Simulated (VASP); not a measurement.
Wanted: the native input for a VASP 6.6.1 run.

* Task: relaxation of the atoms
* Functional: PBE
* Potentials or basis: VASP PAW PBE potentials, release 64 (Zr_sv, C)
* Cutoff: 520 eV
* k mesh: 7 × 7 × 7
* Occupations: fermi-dirac, width 0.1 eV
* Spin: no spin polarisation
* Dipole correction: no
* Further INCAR settings: ALGO = Normal; EDIFF = 1e-07; IBRION = 2; EDIFFG = -0.02; NSW = 50

The structure of ZrC lies in POSCAR:

```
ZrC
1.0
    0.0000000000      2.3650000000      2.3650000000
    2.3650000000      0.0000000000      2.3650000000
    2.3650000000      2.3650000000      0.0000000000
Zr C
1 1
Direct
    0.5000000000      0.5000000000      0.5000000000
    0.0000000000      0.0000000000      0.0000000000
```

One way to write it, as run:

INCAR

```
  ALGO = Normal
  EDIFF = 1E-7
  EDIFFG = -0.02
  ENCUT = 520
  GGA = PE
  GGA_COMPAT = F
  IBRION = 2
  ISIF = 2
  ISMEAR = -1
  LASPH = T
  LCHARG = F
  LREAL = F
  LWAVE = F
  NELM = 120
  NELMIN = 4
  NSW = 50
  PREC = Accurate
  SIGMA = 0.1
```

KPOINTS

```
k-points
0
Gamma
  7 7 7
```

Potentials or basis: VASP PAW PBE potentials, release 64 (Zr_sv, C).

Run with:

```console
$ cat potpaw_PBE.64/Zr_sv/POTCAR potpaw_PBE.64/C/POTCAR > POTCAR
$ mpirun -np 1 vasp_std > vasp.out
```

Results of the run:

```yaml
Pressure_after_relaxing: -2.6 GPa
Band_gap_on_the_k_mesh: zero (bands 8 and 9 overlap by 1.28 eV)
```

Caveat: the relaxation stopped at its first step, so nothing moved.

Wall time 22 s on 1 thread of Intel Xeon 8259CL (shared host), peak memory 0.16 GiB.
